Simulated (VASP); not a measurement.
# KBr (Fm-3m) in VASP: single point with PBE0

Aim: the single point of KBr with PBE0.

Everything below comes from runs of VASP 6.6.1. Logs are shortened: lines on timing, memory, paths and dates and some standing lists are left out, and cuts for length are marked.

### 1 The cell of the first run

The structure is cubic, space group Fm-3m (No. 225). The conventional cell has a = 6.655 Å, b = 6.655 Å, c = 6.655 Å, α = 90.00°, β = 90.00°, γ = 90.00°. Within 4.4 Å of K (site symmetry m-3m) lie 6 Br at 3.33 Å. Br (site symmetry m-3m) has 6 K at 3.33 Å within 4.4 Å.

### 2 Single point, PBE0

POSCAR reads:

```
KBr
1.0
    0.0000000000      3.3276520000      3.3276520000
    3.3276520000      0.0000000000      3.3276520000
    3.3276520000      3.3276520000      0.0000000000
K Br
1 1
Direct
    0.0000000000      0.0000000000      0.0000000000
    0.5000000000      0.5000000000      0.5000000000
```

INCAR.step1 reads:

```
PREC = Accurate ; ENCUT = 400
EDIFF = 1E-5 ; ISMEAR = -1
SIGMA = 0.1 ; LREAL = F
LASPH = T ; NELM = 120
ALGO = Normal ; ISIF = 2
LWAVE = T ; LCHARG = F
NBANDS = 15 ; GGA = PE
GGA_COMPAT = F
```

INCAR.step2 reads:

```
PREC = Accurate ; ENCUT = 400
EDIFF = 1E-6 ; ISMEAR = -1
SIGMA = 0.1 ; LREAL = F
LASPH = T ; NELM = 120
ALGO = Normal ; ISIF = 2
LWAVE = F ; LCHARG = F
GGA = PE ; LHFCALC = T
AEXX = 0.25 ; PRECFOCK = Normal
NBANDS = 15 ; ISTART = 1
GGA_COMPAT = F
```

KPOINTS reads:

```
Automatic mesh
0
Gamma
  3 3 3
```

Potentials or basis: VASP PAW PBE potentials, release 64 (K_sv, Br).

Run with:

```sh
> cat potpaw_PBE.64/K_sv/POTCAR potpaw_PBE.64/Br/POTCAR > POTCAR
> cp INCAR.step1 INCAR
> mpirun -np 1 vasp_std > vasp.out
> cp INCAR.step2 INCAR
> mpirun -np 1 vasp_std > vasp.out
```

OUTCAR:

```text
PREC = Accurate
   ENCUT = 400
   EDIFF = 1E-6
   ISMEAR = -1
   LREAL = F
   LASPH = T
   NELM = 120
   ISIF = 2
   GGA = PE
   LHFCALC = T
   AEXX = 0.25
   PRECFOCK = Normal
   ISTART = 1

 ion  position               nearest neighbor table
   1  0.000  0.000  0.000-
   2  0.500  0.500  0.500-

  LATTYP: Found a face centered cubic cell.
 ALAT       =     6.6553040000

  Lattice vectors:

 A1 = (   0.0000000000,   3.3276520000,   3.3276520000)
 A2 = (   3.3276520000,   0.0000000000,   3.3276520000)
 A3 = (   3.3276520000,   3.3276520000,   0.0000000000)

Analysis of symmetry for initial positions (statically):
=====================================================================
 Subroutine PRICEL returns:
 Original cell was already a primitive cell.

 Routine SETGRP: Setting up the symmetry group for a
 face centered cubic supercell.

 Subroutine GETGRP returns: Found 48 space group operations
 (whereof 48 operations were pure point group operations)
 out of a pool of 48 trial point group operations.

The static configuration has the point symmetry O_h .

Analysis of symmetry for dynamics (positions and initial velocities):
=====================================================================
 Subroutine PRICEL returns:
 Original cell was already a primitive cell.

 Routine SETGRP: Setting up the symmetry group for a
 face centered cubic supercell.

 Subroutine GETGRP returns: Found 48 space group operations
 (whereof 48 operations were pure point group operations)
 out of a pool of 48 trial point group operations.

The dynamic configuration has the point symmetry O_h .

 Subroutine INISYM returns: Found 48 space group operations
 (whereof 48 operations are pure point group operations),
 and found     1 'primitive' translations

----------------------------------------------------------------------------------------

                                     Primitive cell

  volume of cell :      73.6960

  direct lattice vectors                    reciprocal lattice vectors
     0.000000000  3.327652000  3.327652000    -0.150256096  0.150256096  0.150256096
     3.327652000  0.000000000  3.327652000     0.150256096 -0.150256096  0.150256096
     3.327652000  3.327652000  0.000000000     0.150256096  0.150256096 -0.150256096

  length of vectors
     4.706010589  4.706010589  4.706010589     0.260251193  0.260251193  0.260251193

  position of ions in fractional coordinates (direct lattice)
     0.000000000  0.000000000  0.000000000
     0.500000000  0.500000000  0.500000000

  ion indices of the primitive-cell ions
   primitive index   ion index
                 1           1
                 2           2

----------------------------------------------------------------------------------------

 KPOINTS: Automatic mesh

Automatic generation of k-mesh.
 Grid dimensions read from file:
 generate k-points for:    3    3    3

 Generating k-lattice:

  Cartesian coordinates                     Fractional coordinates (reciprocal lattice)
    -0.050085365  0.050085365  0.050085365     0.333333333  0.000000000  0.000000000
     0.050085365 -0.050085365  0.050085365     0.000000000  0.333333333  0.000000000
     0.050085365  0.050085365 -0.050085365     0.000000000  0.000000000  0.333333333

  Length of vectors
     0.086750398  0.086750398  0.086750398

  Shift w.r.t. Gamma in fractional coordinates (k-lattice)
     0.000000000  0.000000000  0.000000000

 Subroutine IBZKPT returns following result:
 ===========================================

 Found      4 irreducible k-points:

 Following reciprocal coordinates:
            Coordinates               Weight
  0.000000  0.000000  0.000000      1.000000
  0.333333  0.000000  0.000000      8.000000
  0.333333  0.333333  0.000000      6.000000
 -0.333333  0.333333  0.000000     12.000000
   k-points           NKPTS =      4   k-points in BZ     NKDIM =     27   number of bands    NBANDS=     15
   number of dos      NEDOS =    301   number of ions     NIONS =      2
   total plane-waves  NPLWV =  32768
   dimension x,y,z NGX =    32 NGY =   32 NGZ =   32
   dimension x,y,z NGXF=    64 NGYF=   64 NGZF=   64
   ions per type =               1   1
   NGX,Y,Z   is equivalent  to a cutoff of  11.30, 11.30, 11.30 a.u.
   NGXF,Y,Z  is equivalent  to a cutoff of  22.61, 22.61, 22.61 a.u.
 SYSTEM =  unknown system
   PREC   = accura    normal or accurate (medium, high low for compatibility)
   ISTART =      1    job   : 0-new  1-cont  2-samecut
   ICHARG =      0    charge: 1-file 2-atom 10-const
   ISPIN  =      1    spin polarized calculation?
   LNONCOLLINEAR =      F non collinear calculations
   LSORBIT =      F    spin-orbit coupling
   LASPH  =      T    aspherical Exc in radial PAW
   ENCUT  =  400.0 eV  29.40 Ry    5.42 a.u.   7.67  7.67  7.67*2*pi/ulx,y,z
   NELM   =    120;   NELMIN=  2; NELMDL=  0     # of ELM steps
   EDIFF  = 0.1E-05   stopping-criterion for ELM
   LREAL  =      F    real-space projection
   EDIFFG = 0.1E-04   stopping-criterion for IOM
   NSW    =      0    number of steps for IOM
   IBRION =     -1    ionic relax: 0-MD 1-quasi-New 2-CG
   NFREE  =      0    steps in history (QN), initial steepest desc. (CG)
   ISIF   =      2    stress and relaxation
   ISYM   =      3    0-nonsym 1-usesym 2-fastsym
   POTIM  = 0.5000    time-step for ionic-motion
   TEBEG  =    0.0;   TEEND  =   0.0 temperature during run
   PSTRESS=    0.0 pullay stress
   NELECT =      16.0000    total number of electrons
   NUPDOWN=      -1.0000    fix difference up-down
   EMIN   =  10.00;   EMAX   =-10.00  energy-range for DOS
   EFERMI =   0.00;   METHOD = LEGACY
   ISMEAR =    -1;   SIGMA  =   0.10  broadening in eV -4-tet -1-fermi 0-gaus
   EFERMI_NEDOS =   21; number of points for ismear=-14 and -15
   IALGO  =     38    algorithm
   IMIX   =      1    mixing-type and parameters
     AMIX     =   0.40;   BMIX     =  1.00
     AMIX_MAG =   1.60;   BMIX_MAG =  1.00
  volume/ion in A,a.u.               =      36.85       248.66
  Fermi-wavevector in a.u.,A,eV,Ry     =   0.983936  1.859370 13.172214  0.968130
  Thomas-Fermi vector in A             =   2.115131
   LORBIT       =      0    0 simple, 1 ext, 2 COOP (PROOUT), +10 PAW based schemes
   GGA     = PE    functional components
   LHFCALC =     T    Hartree Fock is set to
   PRECFOCK=normal    Normal, Fast or Accurate (Low or Medium for compatibility)
   ENCUT4O =  -1.0   cutoff for four orbital integrals eV
   NKREDX  =     1    reduce k-point grid by
   NKREDY  =     1    reduce k-point grid by
   NKREDZ  =     1    reduce k-point grid by
   AEXX    =    0.2500 exact exchange contribution
   HFSCREEN=    0.0000 screening length (either q_TF or 0.3 A-1)
   HFSCREENC=   0.0000 screening length for correlation (either q_TF or 0.3 A-1)
   ENCUTFOCK=  -1.0 apply spherical cutoff to Coloumb kernel
   IVDW    =     0    specifies the selected vdW correction
   LEPSILON=     F    determine dielectric tensor
   LRPA    =     F    only Hartree local field effects (RPA)
 non-spin polarized calculation
  energy-cutoff  :      400.00
  volume of cell :       73.70
 maximum number of plane-waves:      1363
 NGX is ok and might be reduce to    32

 number of electron      16.0000005 magnetization

 Free energy of the ion-electron system (eV)
  ---------------------------------------------------
  ext. energy  EPLUGINS =         0.00000000
  ---------------------------------------------------
  free energy    TOTEN  =        -7.71257620 eV

  energy without entropy =       -7.71257620  energy(sigma->0) =       -7.71257620

 E-fermi :  -0.8033     XC(G=0):  -5.7268

 val. band max:       -3.1147459308   @ k =   0.0000   0.0000   0.0000
 cond. band min:       3.1673571007   @ k =   0.0000   0.0000   0.0000
 fundamental gap:      6.2821030315
 Fermi energy:        -0.8032583089

 k-point     1 :       0.0000    0.0000    0.0000
  band No.  band energies     occupation
      1     -33.1603      2.00000
      2     -16.4273      2.00000
      3     -15.2727      2.00000
      4     -15.2727      2.00000
      5     -15.2727      2.00000
      6      -3.1147      2.00000
      7      -3.1147      2.00000
      8      -3.1147      2.00000
      9       3.1674      0.00000
     10       6.6250      0.00000
     11       6.6250      0.00000
     12       6.6250      0.00000
     13       7.5675      0.00000
     14       7.5675      0.00000
     15      10.2965      0.00000

 k-point     2 :       0.3333    0.0000    0.0000
  band No.  band energies     occupation
      1     -33.1565      2.00000
      2     -16.5550      2.00000
      3     -15.2754      2.00000
      4     -15.2754      2.00000
      5     -15.0831      2.00000
      6      -4.0567      2.00000
      7      -3.3632      2.00000
      8      -3.3632      2.00000
      9       4.9438      0.00000
     10       6.6142      0.00000
     11       7.8586      0.00000
     12       7.8586      0.00000
     13       8.8197      0.00000
     14       8.8197      0.00000
     15      10.6172      0.00000

 k-point     3 :       0.3333    0.3333    0.0000
  band No.  band energies     occupation
      1     -33.1553      2.00000
      2     -16.4221      2.00000
      3     -15.2980      2.00000
      4     -15.2980      2.00000
      5     -15.2347      2.00000
      6      -3.9490      2.00000
      7      -3.3523      2.00000
      8      -3.3523      2.00000
      9       5.0606      0.00000
     10       5.3622      0.00000
     11       8.2976      0.00000
     12       8.4344      0.00000
     13       9.1055      0.00000
     14       9.1055      0.00000
     15      10.1176      0.00000

 k-point     4 :      -0.3333    0.3333    0.0000
  band No.  band energies     occupation
      1     -33.1540      2.00000
      2     -16.4638      2.00000
      3     -15.3329      2.00000
      4     -15.2884      2.00000
      5     -15.1495      2.00000
      6      -3.9187      2.00000
      7      -3.7457      2.00000
      8      -3.4614      2.00000
      9       5.8165      0.00000
     10       6.9218      0.00000
     11       7.4420      0.00000
     12       8.1869      0.00000
     13       8.9944      0.00000
     14       9.6398      0.00000
     15      10.6641      0.00000

------------------------ aborting loop because EDIFF is reached ----------------------------------------

  FORCE on cell =-STRESS in cart. coord.  units (eV):
  Direction    XX          YY          ZZ          XY          YZ          ZX
  --------------------------------------------------------------------------------------
  -------------------------------------------------------------------------------------
  Total        0.0015378      0.0015378      0.0015378      0.0000000      0.0000000      0.0000000
  in kB        0.0334321      0.0334321      0.0334321      0.0000000      0.0000000      0.0000000
  external PRESSURE =       0.0334321 kB  Pullay stress =       0.0000000 kB

 VOLUME and BASIS-vectors are now :
 -----------------------------------------------------------------------------
  energy-cutoff  :      400.00
  volume of cell :       73.70
      direct lattice vectors                 reciprocal lattice vectors
     0.000000000  3.327652000  3.327652000    -0.150256096  0.150256096  0.150256096
     3.327652000  0.000000000  3.327652000     0.150256096 -0.150256096  0.150256096
     3.327652000  3.327652000  0.000000000     0.150256096  0.150256096 -0.150256096

 POSITION                                       TOTAL-FORCE (eV/Angst)
 -----------------------------------------------------------------------------------
      0.00000      0.00000      0.00000         0.000000      0.000000     -0.000000
      3.32765      3.32765      3.32765        -0.000000     -0.000000      0.000000
 -----------------------------------------------------------------------------------
    total drift:                               -0.000000      0.000000     -0.000000

  FREE ENERGIE OF THE ION-ELECTRON SYSTEM (eV)
  ---------------------------------------------------
  free  energy   TOTEN  =        -7.7125761965 eV

  energy  without entropy=       -7.7125761964  energy(sigma->0) =       -7.71257620
```

Run time: 90 s. Hardware: 1 thread of Intel Xeon 8481C, shared host; peak memory 0.17 GiB.

What came out:

```
Free energy            : -7.7126 eV
Pressure               : 0.0 GPa
Band gap on the k mesh : 6.28 eV
```

Caveat: the k points lie up to 0.55 Å⁻¹ apart; the PAW data sets were made with another functional, which shifts forces and pressure a little.
